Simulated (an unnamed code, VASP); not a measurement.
# One calculation of AlGaN2, two programs

The input INCAR:

```
SYSTEM = AlGaN2
  PREC = Accurate
  ENCUT = 600
  EDIFF = 1E-6
  ISMEAR = 0
  SIGMA = 0.1
  LREAL = .False.
  LASPH = .True.
  NELM = 120
  ALGO = Normal
  ISIF = 2
  LWAVE = .False.
  LCHARG = .True.
  GGA = PE
  LELF = .True.
  LVHAR = .True.
  NBANDS = 36
  GGA_COMPAT = .False.
```

The input KPOINTS:

```
regular mesh
0
Gamma
  6 6 6
  0 0 0
```

File POSCAR:

```
AlGaN2
1.0
   -3.1505000000      0.0000000000      0.0000000000
    0.0000000000      5.4568260692      0.0000000000
    1.5752500000     -2.7284130346     -5.0835000000
Al Ga N
2 2 4
Direct
    0.0000000000      0.3333333300      0.0000000000
    0.7500000000      0.4166666700      0.5000000000
    0.5000000000      0.8333333300      0.0000000000
    0.2500000000      0.9166666700      0.5000000000
    0.8115000000      0.1448333300      0.6230000000
    0.3115000000      0.6448333300      0.6230000000
    0.5615000000      0.2281666700      0.1230000000
    0.0615000000      0.7281666700      0.1230000000
```

Input for the unnamed code:

```yaml
crystal:
  lattice:
    - [-3.1505, 0.0, 0.0]
    - [0.0, 5.4568260692, 0.0]
    - [1.57525, -2.7284130346, -5.0835]
  atoms:
    - { symbol: Al, position: [0.0, 0.33333333, 0.0] }
    - { symbol: Ga, position: [0.5, 0.83333333, 0.0] }
    - { symbol: Al, position: [0.75, 0.41666667, 0.5] }
    - { symbol: Ga, position: [0.25, 0.91666667, 0.5] }
    - { symbol: "N", position: [0.8115, 0.14483333, 0.623] }
    - { symbol: "N", position: [0.3115, 0.64483333, 0.623] }
    - { symbol: "N", position: [0.5615, 0.22816667, 0.123] }
    - { symbol: "N", position: [0.0615, 0.72816667, 0.123] }
basis:
  ecutwfc: 420
kpoints:
  mp_grid: { grid: [6, 6, 6] }
hamiltonian:
  xc: pbe
  pseudopotentials: { kind: paw, paw: { folder: soft_1 } }
scf:
  occupations: { method: gaussian, width: 0.1 }
output:
  forces: true
  stress: true
  eigenvalues: true
```

Alike in both runs: task single point; functional PBE; k mesh 6 × 6 × 6; occupations gaussian, width 0.1 eV; no spin polarisation.

|  | VASP | unnamed code |
| --- | --- | --- |
| version | VASP 6.6.1 | unnamed code |
| potentials or method | VASP PAW PBE potentials, release 64 (Al, Ga_d, N) | scalar-relativistic, plane waves, PAW |
| plane-wave cutoff (eV) | 600 | 420 |
| valence electrons in the cell | 52 | 52 |

|  | VASP | unnamed code | unnamed code less VASP |
| --- | --- | --- | --- |
| gap on the k mesh at the Fermi level (eV) | 2.98 | 2.98 | -0.008 |
| least direct gap on the mesh (eV) | 2.98 | 2.98 | -0.008 |
| pressure (GPa) | 4.9 | 5.1 | +0.26 |
| rms of the force components (eV/Å) | 0.484 | 0.480 | -0.0038 |

With one functional, cell and mesh, what is left measures potentials, basis and numerics.

How long it took:

|  | unnamed code | VASP |
| --- | --- | --- |
| wall time | 3.2 s | not given |
| run on | 8 threads | 1 core |
| processor | Arm Neoverse V1 | virtual AMD Turin |
| launch command | `dft run input.yaml --threads 8 --pin off --max-ram 22528MiB --backend cpu --events-out ev --progress --plain --runs-dir out` | `mpirun -np 1 vasp_std > vasp.out` |

Each time is that of a single run on a host shared with other jobs, which can slow it. A time includes anything else that the run computed. The unnamed code was a development build.
